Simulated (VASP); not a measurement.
Set up this calculation in VASP 6.6.1, as the native input.

```yaml
Task: single point
Functional: PBE
Dispersion: D3(BJ)
Potentials_or_basis: VASP PAW PBE potentials, release 64 (Cd, Te)
Cutoff: 400 eV
k_mesh: 6 × 6 × 1
Occupations: gaussian, width 0.05 eV
Spin: no spin polarisation
Dipole_correction: yes
Further_INCAR_settings: ALGO = Normal; EDIFF = 1e-06; NBANDS = 26; NELMDL = -8
```

The structure of CdTe lies in POSCAR:

```
CdTe
1.0
    4.6795456518      0.0000000000      0.0000000000
   -2.3397728259      4.0526054126      0.0000000000
    0.0000000000      0.0000000000     18.5599104577
Cd Te
2 2
Direct
    0.3333333333      0.6666666667      0.2710118263
    0.2222222222      1.4444444444      0.5043079534
    0.6666666667      0.3333333333      0.2424580663
    0.5555555556      1.1111111111      0.4757541934
```

This cell differs from its parent crystal: layers slid over each other.

These files were run (other wordings do the same):

INCAR

```
SYSTEM = CdTe
ALGO = Normal
DIPOL = 0.5 0.5 0.373
EDIFF = 1E-6
ENCUT = 400
GGA = PE
GGA_COMPAT = .FALSE.
IDIPOL = 3
ISIF = 2
ISMEAR = 0
IVDW = 12
LASPH = .TRUE.
LCHARG = .FALSE.
LDIPOL = .TRUE.
LREAL = .FALSE.
LWAVE = .FALSE.
NBANDS = 26
NELM = 120
NELMDL = -8
PREC = Accurate
SIGMA = 0.05
```

KPOINTS

```
k-points
0
G
  6 6 1
  0 0 0
```

Potentials or basis: VASP PAW PBE potentials, release 64 (Cd, Te).

Launch:

```bash
$ cat potpaw_PBE.64/Cd/POTCAR potpaw_PBE.64/Te/POTCAR > POTCAR
$ mpirun -np 1 vasp_std > vasp.out
```

It gave:

```
Largest force              : 0.112 eV/Å
Band gap on the k mesh     : 0.57 eV
Dispersion energy per atom : -0.209 eV
```

Caveat: the cell differs from its parent crystal (layers slid over each other); semilocal functionals underestimate gaps, and a narrow one can read as zero; spin-orbit coupling is left out, which moves the levels of the heavy elements.

It took 110 s on 1 thread of Intel Xeon 8481C, with other jobs on the host, peak memory 0.39 GiB.
